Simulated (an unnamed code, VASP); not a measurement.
# One calculation of Tl2Se, two programs

The input INCAR:

```
SYSTEM = Tl2Se
PREC = Accurate ; ENCUT = 600
EDIFF = 1E-6 ; ISMEAR = -1
SIGMA = 0.03 ; LREAL = .False.
LASPH = .True. ; NELM = 100
ALGO = Normal ; ISIF = 3
LWAVE = .False. ; LCHARG = .False.
GGA = PE ; IBRION = 2
NSW = 100 ; EDIFFG = -0.005
```

Contents of KPOINTS:

```
Automatic mesh
0
Gamma
  10 10 10
  0 0 0
```

The input POSCAR:

```
Tl2Se
1.0
    0.0000000000      3.2596220591      3.2596220591
    3.2596220591      0.0000000000      3.2596220591
    3.2596220591      3.2596220591      0.0000000000
Se Tl
1 2
Direct
    0.0000000000      0.0000000000      0.0000000000
    0.2500000000      0.2500000000      0.2500000000
    0.7500000000      0.7500000000      0.7500000000
```

Input for the unnamed code:

```yaml
crystal:
  lattice:
    - [0.0, 3.2596220591, 3.2596220591]
    - [3.2596220591, 0.0, 3.2596220591]
    - [3.2596220591, 3.2596220591, 0.0]
  atoms:
    - { symbol: Se, position: [0.0, 0.0, 0.0] }
    - { symbol: Tl, position: [0.25, 0.25, 0.25] }
    - { symbol: Tl, position: [0.75, 0.75, 0.75] }
kpoints:
  mp_grid: { grid: [10, 10, 10] }
scf:
  occupations: { method: fermi_dirac, width: 0.03 }
hamiltonian:
  xc: pbe
  pseudopotentials: { kind: paw }
output:
  forces: true
  stress: true
relax:
  f_tol: 0.005
  max_steps: 80
  cell: {}
```

Alike in both runs: task relaxation of cell and atoms; functional PBE; k mesh 10 × 10 × 10; occupations fermi-dirac, width 0.03 eV; no spin polarisation.

```csv
,VASP,unnamed code
version,VASP 6.6.1,unnamed code
potentials or method,"VASP PAW PBE potentials, release 64 (Se, Tl_d)","PAW with the unnamed code's default frozen-core files, scalar-relativistic"
plane-wave cutoff (eV),600,420
valence electrons in the cell,32,42
```

VASP gave:

* relaxed volume (Å³/atom): 36.11
* relaxed cell length with the largest relative difference (Å): 5.351

Problem. Estimate the unnamed code's values.

Solution. Relaxed volume (Å³/atom): 36.00; relaxed cell length with the largest relative difference (Å): 5.345.

VASP's potentials hold 32 valence electrons a cell and the unnamed code's 42, so a difference there can come from the potentials and not from the codes.

Neither program's run includes spin-orbit coupling. Noted on VASP's run: the volume moved by over 15 %.

Wall times: unnamed code, 60 s on one thread (processor not recorded). Each time covers all that its run computed. Some hosts were shared, so the times are rough. The unnamed code was a development build.
